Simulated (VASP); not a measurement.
# C in VASP: single point with r2SCAN+rVV10

Aim: the single point of C with r2SCAN+rVV10.

Program: VASP 6.6.1. These are calculated values, not measurements. Logs are shortened: lines on timing, memory, paths and dates and some standing lists are left out, and cuts for length are marked.

### 1 The cell of the first run

The cell holds a sheet with vacuum, 2 atoms: a = 2.465 Å, b = 2.465 Å, c = 14.000 Å, α = 90.00°, β = 90.00°, γ = 120.00°.

### 2 Single point, r2SCAN+rVV10

POSCAR reads:

```
C
1.0
    2.4650000000      0.0000000000      0.0000000000
   -1.2325000000      2.1347526203      0.0000000000
    0.0000000000      0.0000000000     14.0000000000
C
2
Direct
    0.3333330000      0.6666670000      0.5000000000
    0.6666670000      0.3333330000      0.5000000000
```

INCAR.step1 reads:

```
PREC = Accurate ; ENCUT = 580
ISMEAR = 0 ; SIGMA = 0.03
LREAL = False ; LASPH = True
NELM = 120 ; LDIPOL = True
IDIPOL = 3 ; DIPOL = 0.5 0.5 0.500
NBANDS = 11 ; GGA = PE
ALGO = Normal ; EDIFF = 1E-5
LWAVE = True ; LCHARG = False
GGA_COMPAT = False ; NELMDL = -8
```

INCAR.step2 reads:

```
PREC = Accurate ; ENCUT = 580
EDIFF = 1E-6 ; ISMEAR = 0
SIGMA = 0.03 ; LREAL = False
LASPH = True ; NELM = 120
ALGO = Normal ; ISIF = 2
LWAVE = False ; LCHARG = False
LDIPOL = True ; IDIPOL = 3
DIPOL = 0.5 0.5 0.500 ; METAGGA = R2SCAN
LMIXTAU = True ; LUSE_VDW = True
IVDW_NL = 2 ; BPARAM = 11.95
CPARAM = 0.0093 ; NBANDS = 11
ISTART = 1 ; GGA_COMPAT = False
```

KPOINTS reads:

```
Automatic mesh
0
Gamma
  18 18 1
```

Potentials or basis: VASP PAW PBE potentials, release 64 (C).

Started as:

```sh
> cat potpaw_PBE.64/C/POTCAR > POTCAR
> cp INCAR.step1 INCAR
> mpirun -np 1 vasp_std > vasp.out
> cp INCAR.step2 INCAR
> mpirun -np 1 vasp_std > vasp.out
```

OUTCAR:

```text
PREC = Accurate
   ENCUT = 580
   EDIFF = 1E-6
   ISMEAR = 0
   LREAL = False
   LASPH = True
   NELM = 120
   ISIF = 2
   METAGGA = R2SCAN
   IVDW_NL = 2
   BPARAM = 11.95
   ISTART = 1

 ion  position               nearest neighbor table
   1  0.333  0.667  0.500-   2 1.42   2 1.42   2 1.42
   2  0.667  0.333  0.500-   1 1.42   1 1.42   1 1.42

  LATTYP: Found a hexagonal cell.
 ALAT       =     2.4650000000
 C/A-ratio  =     5.6795131846

  Lattice vectors:

 A1 = (   2.4650000000,   0.0000000000,   0.0000000000)
 A2 = (  -1.2325000000,   2.1347526203,   0.0000000000)
 A3 = (   0.0000000000,   0.0000000000,  14.0000000000)

Analysis of symmetry for initial positions (statically):
=====================================================================
 Subroutine PRICEL returns:
 Original cell was already a primitive cell.

 Routine SETGRP: Setting up the symmetry group for a
 hexagonal supercell.

 Subroutine GETGRP returns: Found 24 space group operations
 (whereof 24 operations were pure point group operations)
 out of a pool of 24 trial point group operations.

The static configuration has the point symmetry D_6h.

Analysis of symmetry for dynamics (positions and initial velocities):
=====================================================================
 Subroutine PRICEL returns:
 Original cell was already a primitive cell.

 Routine SETGRP: Setting up the symmetry group for a
 hexagonal supercell.

 Subroutine GETGRP returns: Found 24 space group operations
 (whereof 24 operations were pure point group operations)
 out of a pool of 24 trial point group operations.

The dynamic configuration has the point symmetry D_6h.

 Subroutine INISYM returns: Found 24 space group operations
 (whereof 24 operations are pure point group operations),
 and found     1 'primitive' translations

----------------------------------------------------------------------------------------

                                     Primitive cell

  volume of cell :      73.6703

  direct lattice vectors                    reciprocal lattice vectors
     2.465000000  0.000000000  0.000000000     0.405679513  0.234219176  0.000000000
    -1.232500000  2.134752620  0.000000000     0.000000000  0.468438352  0.000000000
     0.000000000  0.000000000 14.000000000     0.000000000  0.000000000  0.071428571

  length of vectors
     2.465000000  2.465000000 14.000000000     0.468438352  0.468438352  0.071428571

  position of ions in fractional coordinates (direct lattice)
     0.333333000  0.666667000  0.500000000
     0.666667000  0.333333000  0.500000000

  ion indices of the primitive-cell ions
   primitive index   ion index
                 1           1
                 2           2

----------------------------------------------------------------------------------------

 KPOINTS: Automatic mesh

Automatic generation of k-mesh.
 Grid dimensions read from file:
 generate k-points for:   18   18    1

 Generating k-lattice:

  Cartesian coordinates                     Fractional coordinates (reciprocal lattice)
     0.022537751  0.013012176  0.000000000     0.055555556  0.000000000  0.000000000
     0.000000000  0.026024353  0.000000000     0.000000000  0.055555556  0.000000000
     0.000000000  0.000000000  0.071428571     0.000000000  0.000000000  1.000000000

  Length of vectors
     0.026024353  0.026024353  0.071428571

  Shift w.r.t. Gamma in fractional coordinates (k-lattice)
     0.000000000  0.000000000  0.000000000

 Subroutine IBZKPT returns following result:
 ===========================================

 Found     37 irreducible k-points:

 Following reciprocal coordinates:
            Coordinates               Weight
  0.000000  0.000000  0.000000      1.000000
  0.055556 -0.000000  0.000000      6.000000
  0.111111 -0.000000  0.000000      6.000000
  0.166667 -0.000000  0.000000      6.000000
  0.222222  0.000000  0.000000      6.000000
  0.277778 -0.000000  0.000000      6.000000
[... 16 lines left out ...]
  0.333333  0.111111  0.000000     12.000000
  0.388889  0.111111  0.000000     12.000000
 [... further k-points ...]
   k-points           NKPTS =     37   k-points in BZ     NKDIM =     37   number of bands    NBANDS=     11
   number of dos      NEDOS =    301   number of ions     NIONS =      2
   total plane-waves  NPLWV =  44800
   dimension x,y,z NGX =    20 NGY =   20 NGZ =  112
   dimension x,y,z NGXF=    40 NGYF=   40 NGZF=  224
   ions per type =               2
   NGX,Y,Z   is equivalent  to a cutoff of  13.49, 13.49, 13.30 a.u.
   NGXF,Y,Z  is equivalent  to a cutoff of  26.98, 26.98, 26.60 a.u.
 SYSTEM =  unknown system
   PREC   = accura    normal or accurate (medium, high low for compatibility)
   ISTART =      1    job   : 0-new  1-cont  2-samecut
   ICHARG =      0    charge: 1-file 2-atom 10-const
   ISPIN  =      1    spin polarized calculation?
   LNONCOLLINEAR =      F non collinear calculations
   LSORBIT =      F    spin-orbit coupling
   LASPH  =      T    aspherical Exc in radial PAW
   ENCUT  =  580.0 eV  42.63 Ry    6.53 a.u.   4.84  4.84 27.49*2*pi/ulx,y,z
   NELM   =    120;   NELMIN=  2; NELMDL=  0     # of ELM steps
   EDIFF  = 0.1E-05   stopping-criterion for ELM
   LREAL  =      F    real-space projection
   EDIFFG = 0.1E-04   stopping-criterion for IOM
   NSW    =      0    number of steps for IOM
   IBRION =     -1    ionic relax: 0-MD 1-quasi-New 2-CG
   NFREE  =      0    steps in history (QN), initial steepest desc. (CG)
   ISIF   =      2    stress and relaxation
   ISYM   =      2    0-nonsym 1-usesym 2-fastsym
   POTIM  = 0.5000    time-step for ionic-motion
   TEBEG  =    0.0;   TEEND  =   0.0 temperature during run
   PSTRESS=    0.0 pullay stress
   NELECT =       8.0000    total number of electrons
   NUPDOWN=      -1.0000    fix difference up-down
   EMIN   =  10.00;   EMAX   =-10.00  energy-range for DOS
   EFERMI =   0.00;   METHOD = LEGACY
   ISMEAR =     0;   SIGMA  =   0.03  broadening in eV -4-tet -1-fermi 0-gaus
   EFERMI_NEDOS =   21; number of points for ismear=-14 and -15
   IALGO  =     38    algorithm
   IMIX   =      4    mixing-type and parameters
     AMIX     =   0.40;   BMIX     =  1.00
     AMIX_MAG =   1.60;   BMIX_MAG =  1.00
  volume/ion in A,a.u.               =      36.84       248.58
  Fermi-wavevector in a.u.,A,eV,Ry     =   0.781041  1.475954  8.299901  0.610025
  Thomas-Fermi vector in A             =   1.884477
   LORBIT       =      0    0 simple, 1 ext, 2 COOP (PROOUT), +10 PAW based schemes
   METAGGA = R2SCAN    functional components
   LHFCALC =     F    Hartree Fock is set to
   AEXX    =    0.0000 exact exchange contribution
   IVDW_NL    =     2    kernel type
   BPARAM     =11.9500
   IVDW    =     0    specifies the selected vdW correction
   LEPSILON=     F    determine dielectric tensor
   LRPA    =     F    only Hartree local field effects (RPA)
 non-spin polarized calculation
 Gauss-broadening in eV      SIGMA  =   0.03
  energy-cutoff  :      580.00
  volume of cell :       73.67
 maximum number of plane-waves:      2369
 NGX is ok and might be reduce to    20

 number of electron       8.0000000 magnetization

 dipolmoment           0.000000      0.000000     -0.000000 electrons x Angstroem

 Free energy of the ion-electron system (eV)
  ---------------------------------------------------
  ext. energy  EPLUGINS =         0.00000000
  ---------------------------------------------------
  free energy    TOTEN  =       -19.59740632 eV

  energy without entropy =      -19.59719736  energy(sigma->0) =      -19.59730184

 E-fermi :  -2.1466     XC(G=0):  -3.1129

 val. band max:       -2.1466493864   @ k =   0.3333   0.3333   0.0000
 cond. band min:      -2.1465976714   @ k =   0.3333   0.3333   0.0000
 fundamental gap:      0.0000517149
 Fermi energy:        -2.1466235288

 k-point     1 :       0.0000    0.0000    0.0000
  band No.  band energies     occupation
      1     -22.9238      2.00000
      2     -10.2227      2.00000
      3      -5.3830      2.00000
      4      -5.3829      2.00000
      5       1.4199      0.00000
      6       2.3833      0.00000
      7       2.8779      0.00000
      8       5.1566      0.00000
      9       6.0106      0.00000
     10       6.4907      0.00000
     11       6.4908      0.00000

 k-point     2 :       0.0556   -0.0000    0.0000
  band No.  band energies     occupation
      1     -22.8467      2.00000
      2     -10.1306      2.00000
      3      -5.7044      2.00000
      4      -5.5493      2.00000
      5       1.5202      0.00000
      6       2.4838      0.00000
      7       2.9788      0.00000
      8       5.2560      0.00000
      9       6.1024      0.00000
     10       6.5460      0.00000
     11       6.8258      0.00000

 k-point     3 :       0.1111   -0.0000    0.0000
  band No.  band energies     occupation
      1     -22.6156      2.00000
      2      -9.8556      2.00000
      3      -6.5846      2.00000
      4      -5.9910      2.00000
      5       1.8213      0.00000
      6       2.7850      0.00000
      7       3.2818      0.00000
      8       5.5535      0.00000
      9       6.3573      0.00000
     10       6.6436      0.00000
     11       7.7696      0.00000

 k-point     4 :       0.1667   -0.0000    0.0000
  band No.  band energies     occupation
      1     -22.2318      2.00000
      2      -9.4009      2.00000
      3      -7.8432      2.00000
      4      -6.5843      2.00000
      5       2.3232      0.00000
      6       3.2860      0.00000
      7       3.7867      0.00000
      8       6.0460      0.00000
      9       6.4755      0.00000
     10       6.9624      0.00000
     11       7.9387      0.00000

 k-point     5 :       0.2222    0.0000    0.0000
  band No.  band energies     occupation
      1     -21.6974      2.00000
      2      -9.3106      2.00000
      3      -8.7731      2.00000
      4      -7.2140      2.00000
      5       3.0252      0.00000
      6       3.9825      0.00000
      7       4.4927      0.00000
      8       6.3223      0.00000
      9       6.4008      0.00000
     10       6.7986      0.00000
     11       7.6337      0.00000
[... 211 lines left out ...]
 k-point    21 :       0.2222    0.1111    0.0000
  band No.  band energies     occupation
      1     -20.7906      2.00000
      2     -10.8691      2.00000
      3      -8.6644      2.00000
      4      -7.7213      2.00000
      5       4.2292      0.00000
      6       4.4582      0.00000
      7       5.1999      0.00000
      8       5.7052      0.00000
      9       7.3622      0.00000
     10       7.9054      0.00000
     11       8.8256      0.00000

 k-point    22 :       0.2778    0.1111    0.0000
  band No.  band energies     occupation
      1     -19.9715      2.00000
      2     -12.3372      2.00000
      3      -9.2048      2.00000
      4      -6.7994      2.00000
      5       2.9100      0.00000
      6       5.3268      0.00000
      7       6.2799      0.00000
      8       6.7993      0.00000
      9       7.1925      0.00000
     10       8.9555      0.00000
     11       9.9049      0.00000

 k-point    23 :       0.3333    0.1111    0.0000
  band No.  band energies     occupation
      1     -19.0246      2.00000
      2     -13.7893      2.00000
      3      -9.5967      2.00000
      4      -5.7919      2.00000
      5       1.4034      0.00000
      6       6.5972      0.00000
      7       7.0107      0.00000
      8       7.5528      0.00000
      9       8.1365      0.00000
     10      10.1448      0.00000
     11      11.1770      0.00000

 k-point    24 :       0.3889    0.1111    0.0000
  band No.  band energies     occupation
      1     -17.9894      2.00000
      2     -15.1423      2.00000
      3      -9.8342      2.00000
      4      -4.8434      2.00000
      5       0.1364      0.00000
      6       6.8546      0.00000
      7       8.1183      0.00000
      8       8.9835      0.00000
      9       9.6380      0.00000
     10      11.2748      0.00000
     11      11.5116      0.00000

 [... further k-points ...]

------------------------ aborting loop because EDIFF is reached ----------------------------------------

 vacuum level on the upper side and lower side of the slab       (xc-potential included)         0.019         0.019

  FORCE on cell =-STRESS in cart. coord.  units (eV):
  Direction    XX          YY          ZZ          XY          YZ          ZX
  --------------------------------------------------------------------------------------
  -------------------------------------------------------------------------------------
  Total       -0.4753652     -0.4753652     -0.0444330     -0.0000000      0.0000000     -0.0000000
  in kB      -10.3382115    -10.3382115     -0.9663262     -0.0000000      0.0000000     -0.0000000
  external PRESSURE =      -7.2142498 kB  Pullay stress =       0.0000000 kB

 VOLUME and BASIS-vectors are now :
 -----------------------------------------------------------------------------
  energy-cutoff  :      580.00
  volume of cell :       73.67
      direct lattice vectors                 reciprocal lattice vectors
     2.465000000  0.000000000  0.000000000     0.405679513  0.234219176  0.000000000
    -1.232500000  2.134752620  0.000000000     0.000000000  0.468438352  0.000000000
     0.000000000  0.000000000 14.000000000     0.000000000  0.000000000  0.071428571

 POSITION                                       TOTAL-FORCE (eV/Angst)
 -----------------------------------------------------------------------------------
     -0.00000      1.42317      7.00000        -0.000000      0.000000      0.000000
      1.23250      0.71158      7.00000         0.000000     -0.000000      0.000000
 -----------------------------------------------------------------------------------
    total drift:                                0.000000      0.000000      0.000000

  FREE ENERGIE OF THE ION-ELECTRON SYSTEM (eV)
  ---------------------------------------------------
  free  energy   TOTEN  =       -19.5974063187 eV

  energy  without entropy=      -19.5971973597  energy(sigma->0) =      -19.59730184

 vacuum level on the upper side and lower side of the slab         2.165         2.165
```

Wall time 6.5 min (1 thread of Intel Xeon 8481C, shared host); peak memory 0.37 GiB.

What came out:

| Property | Result |
| --- | --- |
| Free energy | -19.5974 eV |
| Band gap on the k mesh | zero (filled and empty bands touch) |

Levels at points of the mesh, in eV from the Fermi level:
```csv
k point,band 1,band 2,band 3,band 4,band 5,band 6,band 7,band 8
"(0.00, 0.00, 0.00)",-20.78,-8.08,-3.24,-3.24,3.57,4.53,5.02,7.30
"(0.50, 0.00, 0.00)",-15.30,-14.04,-6.82,-2.52,1.80,7.65,11.60,11.68
```

Caveat: the PAW data sets were made with another functional, which shifts forces and pressure a little.
